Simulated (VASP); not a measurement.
# Hf (Im-3m) in VASP: further runs

Aim: see how the results for Hf move with the level of theory and the settings. Levels: PBE, RPBE. Tasks: elastic constants, density of states.

All numbers are computed with VASP 6.6.1; they aren't measurements. Logs are shortened: lines on timing, memory, paths and dates and some standing lists are left out, and cuts for length are marked.

## 1. The cell of the first run

It takes space group Im-3m (No. 229, cubic). The conventional cell has a = 3.610 Å, b = 3.610 Å, c = 3.610 Å, α = 90.00°, β = 90.00°, γ = 90.00°. Within 4.1 Å of Hf (site symmetry m-3m) lie 14 Hf at 3.13 to 3.61 Å.

## 2. Elastic constants, PBE

INCAR

```
SYSTEM = Hf
PREC = Accurate
ENCUT = 600
EDIFF = 1E-8
ISMEAR = -1
SIGMA = 0.05
LREAL = .False.
LASPH = .True.
NELM = 60
ALGO = Fast
ISIF = 3
LWAVE = .False.
LCHARG = .False.
GGA = PE
IBRION = 6
NFREE = 2
POTIM = 0.015
NSW = 1
```

KPOINTS

```
regular mesh
0
Gamma
  7 7 7
  0 0 0
```

POSCAR

```
Hf
1.0
   -1.8050000000      1.8050000000      1.8050000000
    1.8050000000     -1.8050000000      1.8050000000
    1.8050000000      1.8050000000     -1.8050000000
Hf
1
Direct
    0.0000000000      0.0000000000      0.0000000000
```

Potentials or basis: VASP PAW PBE potentials, release 64 (Hf_pv).

Launch:

```bash
> cat potpaw_PBE.64/Hf_pv/POTCAR > POTCAR
> mpirun -np 1 vasp_std > vasp.out
```

OUTCAR:

```text
SYSTEM = Hf
   PREC = Accurate
   ENCUT = 600
   EDIFF = 1E-8
   ISMEAR = -1
   LREAL = .False.
   LASPH = .True.
   NELM = 60
   ISIF = 3
   GGA = PE
   IBRION = 6
   NFREE = 2
   POTIM = 0.015
   NSW = 1

 ion  position               nearest neighbor table
   1  0.000  0.000  0.000-

  LATTYP: Found a body centered cubic cell.
 ALAT       =     3.6100000000

  Lattice vectors:

 A1 = (  -1.8050000000,   1.8050000000,   1.8050000000)
 A2 = (   1.8050000000,  -1.8050000000,   1.8050000000)
 A3 = (   1.8050000000,   1.8050000000,  -1.8050000000)

Analysis of symmetry for initial positions (statically):
=====================================================================
 Subroutine PRICEL returns:
 Original cell was already a primitive cell.

 Routine SETGRP: Setting up the symmetry group for a
 body centered cubic supercell.

 Subroutine GETGRP returns: Found 48 space group operations
[... 9 lines left out ...]

 Routine SETGRP: Setting up the symmetry group for a
 body centered cubic supercell.

 Subroutine GETGRP returns: Found 48 space group operations
[... 11 lines left out ...]
                                     Primitive cell

  volume of cell :      23.5229

  direct lattice vectors                    reciprocal lattice vectors
    -1.805000000  1.805000000  1.805000000     0.000000000  0.277008310  0.277008310
     1.805000000 -1.805000000  1.805000000     0.277008310  0.000000000  0.277008310
     1.805000000  1.805000000 -1.805000000     0.277008310  0.277008310  0.000000000

  length of vectors
     3.126351708  3.126351708  3.126351708     0.391748909  0.391748909  0.391748909

  position of ions in fractional coordinates (direct lattice)
     0.000000000  0.000000000  0.000000000

  ion indices of the primitive-cell ions
   primitive index   ion index
                 1           1

----------------------------------------------------------------------------------------

 KPOINTS: regular mesh

Automatic generation of k-mesh.
 Grid dimensions read from file:
 generate k-points for:    7    7    7

 Generating k-lattice:

  Cartesian coordinates                     Fractional coordinates (reciprocal lattice)
     0.000000000  0.039572616  0.039572616     0.142857143  0.000000000  0.000000000
     0.039572616  0.000000000  0.039572616     0.000000000  0.142857143  0.000000000
     0.039572616  0.039572616  0.000000000     0.000000000  0.000000000  0.142857143

  Length of vectors
     0.055964130  0.055964130  0.055964130

  Shift w.r.t. Gamma in fractional coordinates (k-lattice)
     0.000000000  0.000000000  0.000000000

 Subroutine IBZKPT returns following result:
 ===========================================

 Found     20 irreducible k-points:

 Following reciprocal coordinates:
            Coordinates               Weight
  0.000000  0.000000  0.000000      1.000000
  0.142857  0.000000  0.000000     12.000000
  0.285714  0.000000  0.000000     12.000000
  0.428571  0.000000  0.000000     12.000000
  0.142857  0.142857  0.000000     24.000000
  0.285714  0.142857  0.000000     48.000000
[... 12 lines left out ...]
 -0.428571 -0.428571  0.285714      8.000000
 -0.428571  0.428571  0.428571      6.000000
   k-points           NKPTS =     20   k-points in BZ     NKDIM =     20   number of bands    NBANDS=      9
   number of dos      NEDOS =    301   number of ions     NIONS =      1
   total plane-waves  NPLWV =  21952
[... 29 lines left out ...]
   EFERMI =   0.00;   METHOD = LEGACY
   ISMEAR =    -1;   SIGMA  =   0.05  broadening in eV -4-tet -1-fermi 0-gaus
   EFERMI_NEDOS =   21; number of points for ismear=-14 and -15
   IALGO  =     68    algorithm
   IMIX   =      4    mixing-type and parameters
     AMIX     =   0.40;   BMIX     =  1.00
     AMIX_MAG =   1.60;   BMIX_MAG =  1.00
  volume/ion in A,a.u.               =      23.52       158.74
  Fermi-wavevector in a.u.,A,eV,Ry     =   1.230961  2.326179 20.616432  1.515265
  Thomas-Fermi vector in A             =   2.365789
   LORBIT       =      0    0 simple, 1 ext, 2 COOP (PROOUT), +10 PAW based schemes
   GGA     = PE    functional components
   LHFCALC =     F    Hartree Fock is set to
   AEXX    =    0.0000 exact exchange contribution
   IVDW    =     0    specifies the selected vdW correction
   LEPSILON=     F    determine dielectric tensor
   LRPA    =     F    only Hartree local field effects (RPA)
 finite differences with symmetry
 non-spin polarized calculation
 RMM-DIIS sequential band-by-band and
  energy-cutoff  :      600.00
  volume of cell :       23.52
 maximum number of plane-waves:       796
 NGX is ok and might be reduce to    28
   NGX = 13   NGY = 13   NGZ = 13

--------------------------------------- Ionic step        1  -------------------------------------------

 number of electron      10.0000000 magnetization

 number of electron       9.9999999 magnetization

 Free energy of the ion-electron system (eV)
  ---------------------------------------------------
  ext. energy  EPLUGINS =         0.00000000
  ---------------------------------------------------
  free energy    TOTEN  =        -9.72673589 eV

  energy without entropy =       -9.71127758  energy(sigma->0) =       -9.71900674

------------------------ aborting loop because EDIFF is reached ----------------------------------------

  FORCE on cell =-STRESS in cart. coord.  units (eV):
  Direction    XX          YY          ZZ          XY          YZ          ZX
  --------------------------------------------------------------------------------------
  -------------------------------------------------------------------------------------
  Total       -0.6365632     -0.6365632     -0.6365632     -0.0000000     -0.0000000      0.0000000
  in kB      -43.3571301    -43.3571301    -43.3571301     -0.0000000     -0.0000000      0.0000000
  external PRESSURE =     -43.3571301 kB  Pullay stress =       0.0000000 kB
[... 86 lines left out ...]
  FREE ENERGIE OF THE ION-ELECTRON SYSTEM (eV)
  ---------------------------------------------------
  free  energy   TOTEN  =        -9.7345132182 eV

  energy  without entropy=       -9.7185154433  energy(sigma->0) =       -9.72651433

[... ionic steps 4 to 12 ...]

--------------------------------------- Ionic step       13  -------------------------------------------

 number of electron       9.9999999 magnetization

------------------------ aborting loop because EDIFF is reached ----------------------------------------
[... 65 lines left out ...]
--------------------------------------- Ionic step       15  -------------------------------------------

 number of electron      10.0000000 magnetization

 Free energy of the ion-electron system (eV)
  ---------------------------------------------------
  ext. energy  EPLUGINS =         0.00000000
  ---------------------------------------------------
  free energy    TOTEN  =        -9.72673653 eV

  energy without entropy =       -9.71127822  energy(sigma->0) =       -9.71900737

 E-fermi :   4.2355     XC(G=0): -11.0623

 val. band max:        4.0823172875   @ k =  -0.4286   0.4286   0.1429
 cond. band min:       4.2847690906   @ k =  -0.4286  -0.4286   0.1429
 fundamental gap:      0.2024518032
 Fermi energy:         4.2355134832

 k-point     1 :       0.0000    0.0000    0.0000
  band No.  band energies     occupation
      1     -25.8152      2.00000
      2     -25.8152      2.00000
      3     -25.8152      2.00000
      4      -2.6299      2.00000
      5       5.7160      0.00000
      6       5.7160      0.00000
      7       5.7160      0.00000
      8       8.3540      0.00000
      9       8.3540      0.00000
[... 254 lines left out ...]
  FREE ENERGIE OF THE ION-ELECTRON SYSTEM (eV)
  ---------------------------------------------------
  free  energy   TOTEN  =        -9.7267365294 eV

  energy  without entropy=       -9.7112782187  energy(sigma->0) =       -9.71900737

 INTERNAL STRAIN TENSORS FROM STRAINED CELLS
 ============================================

 INTERNAL STRAIN TENSOR FOR ION    1 for displacements in x,y,z  (eV/Angst):
          X           Y           Z          XY          YZ          ZX
  --------------------------------------------------------------------------------
  x     0.00000     0.00000    -0.00000     0.00000     0.00000     0.00000
  y    -0.00000     0.00000     0.00000     0.00000     0.00000     0.00000
  z     0.00000    -0.00000    -0.00000     0.00000    -0.00000    -0.00000

 INTERNAL STRAIN TENSORS FROM DISPLACED ATOMS
 ============================================

 INTERNAL STRAIN TENSOR FOR ION    1 for displacements in x,y,z  (eV/Angst):
          X           Y           Z          XY          YZ          ZX
  --------------------------------------------------------------------------------
  x     0.00000     0.00000     0.00000     0.00000     0.00000     0.00000
  y     0.00000     0.00000     0.00000     0.00000     0.00000     0.00000
  z     0.00000     0.00000     0.00000     0.00000     0.00000     0.00000

 Eigenvectors and eigenvalues of the dynamical matrix
 ----------------------------------------------------

   1 f  =    0.000000 THz     0.000000 2PiTHz    0.000000 cm-1     0.000000 meV
             X         Y         Z           dx          dy          dz
      0.000000  0.000000  0.000000    -0.984253   -0.176766    0.000000

   2 f  =    0.000000 THz     0.000000 2PiTHz    0.000000 cm-1     0.000000 meV
             X         Y         Z           dx          dy          dz
      0.000000  0.000000  0.000000     0.000000    0.000000    1.000000

   3 f  =    0.000000 THz     0.000000 2PiTHz    0.000000 cm-1     0.000000 meV
             X         Y         Z           dx          dy          dz
      0.000000  0.000000  0.000000    -0.176766    0.984253    0.000000

--------------------------------------------------------------------------------------------------------

 ELASTIC MODULI CONTR FROM IONIC RELAXATION (kBar)
 Direction    XX          YY          ZZ          XY          YZ          ZX
 --------------------------------------------------------------------------------
 XX           0.0000      0.0000      0.0000      0.0000      0.0000      0.0000
 YY           0.0000      0.0000      0.0000      0.0000      0.0000      0.0000
 ZZ           0.0000      0.0000      0.0000      0.0000      0.0000      0.0000
 XY           0.0000      0.0000      0.0000      0.0000      0.0000      0.0000
 YZ           0.0000      0.0000      0.0000      0.0000      0.0000      0.0000
 ZX           0.0000      0.0000      0.0000      0.0000      0.0000      0.0000
 --------------------------------------------------------------------------------

 TOTAL ELASTIC MODULI (kBar)
 Direction    XX          YY          ZZ          XY          YZ          ZX
 --------------------------------------------------------------------------------
 XX        1074.1211    960.4096    960.4096      0.0000     -0.0000     -0.0000
 YY         960.4096   1074.1211    960.4096      0.0000     -0.0000      0.0000
 ZZ         960.4096    960.4096   1074.1211     -0.0000      0.0000      0.0000
 XY           0.0000      0.0000     -0.0000    596.4422      0.0000      0.0000
 YZ          -0.0000     -0.0000      0.0000      0.0000    596.4422      0.0000
 ZX          -0.0000      0.0000      0.0000      0.0000      0.0000    596.4422
 --------------------------------------------------------------------------------
```

Run time: 3.6 min. Hardware: 1 thread of Intel Xeon Platinum 8259CL at 2.50GHz (Skylake/Cascade Lake), shared host; peak memory 0.2 GiB.

What came out:

| Property | Result |
| --- | --- |
| Elastic constants C11, C12, C44 | 103, 92, 60 GPa |
| Voigt bulk modulus | 95 GPa |

Elastic tensor in Voigt notation (GPa, in the Cartesian axes of the cell as first typed):
```
103  92  92   0   0   0
 92 103  92   0   0   0
 92  92 103   0   0   0
  0   0   0  60   0   0
  0   0   0   0  60   0
  0   0   0   0   0  60
```

Clamped-ion elastic tensor (GPa):
```
103  92  92   0   0   0
 92 103  92   0   0   0
 92  92 103   0   0   0
  0   0   0  60   0   0
  0   0   0   0  60   0
  0   0   0   0   0  60
```

On the elastic constants: the cell is under a tension of 4.3 GPa (a pressure of −4.3 GPa), the mean of the first three numbers on OUTCAR's first "in kB" line. VASP's IBRION = 6 tables leave the pressure out of the nine constants of the upper-left block (C11, C12, …, C33). This is a convention, and it matters only for a stressed cell: the moduli and the test of stability need the slopes of stress against strain, which include it. So 4.3 GPa was taken from those nine, and the others, such as C44, are unchanged. That makes C11 103 GPa in place of 107, and the Voigt bulk modulus 95 GPa in place of 100. The table in the OUTCAR excerpt is as VASP printed it.

Caveat: the cell is under stress, which shifts elastic constants; spin-orbit coupling is left out, which moves the levels of the heavy elements.

## 3. Density of states, RPBE

POSCAR is that of step 2.

INCAR.step1

```
ALGO = Normal
EDIFF = 1E-6
ENCUT = 520
GGA = RP
ISIF = 2
ISMEAR = 1
LASPH = T
LCHARG = T
LMAXMIX = 4
LREAL = F
LWAVE = F
NBANDS = 11
NELM = 100
PREC = Accurate
SIGMA = 0.1
```

KPOINTS.step1

```
k-points
0
Gamma
  10 10 10
```

INCAR.step2

```
ALGO = Normal
EDIFF = 1E-6
ENCUT = 520
GGA = RP
ICHARG = 11
ISIF = 2
ISMEAR = -5
LASPH = T
LCHARG = F
LMAXMIX = 4
LORBIT = 11
LREAL = F
LWAVE = F
NBANDS = 11
NEDOS = 2001
NELM = 100
PREC = Accurate
SIGMA = 0.1
```

KPOINTS.step2

```
k-points
0
Gamma
  15 15 15
```

Potentials or basis: VASP PAW PBE potentials, release 64 (Hf_pv).

Launch:

```bash
> cat potpaw_PBE.64/Hf_pv/POTCAR > POTCAR
> cp INCAR.step1 INCAR
> cp KPOINTS.step1 KPOINTS
> mpirun -np 1 vasp_std > vasp.out
> cp INCAR.step2 INCAR
> cp KPOINTS.step2 KPOINTS
> mpirun -np 1 vasp_std > vasp.out
```

Run time: 33 s. Hardware: 1 thread of Intel Xeon Platinum 8259CL at 2.50GHz (Skylake/Cascade Lake), shared host; peak memory 0.15 GiB.

Results (log left out):

```
Valence electrons inside the program's atomic spheres : Hf 8.23
```

Levels at points of the mesh, in eV from the Fermi level:
```csv
k point,band 2,band 3,band 4,band 5,band 6,band 7,band 8,band 9
"(0.00, 0.00, 0.00)",-30.08,-30.08,-6.88,1.51,1.51,1.51,4.14,4.14
```

Caveat: the PAW data sets were made with another functional, which shifts forces and pressure a little; spin-orbit coupling is left out, which moves the levels of the heavy elements; tetrahedron occupations give inexact forces and stress in metals.
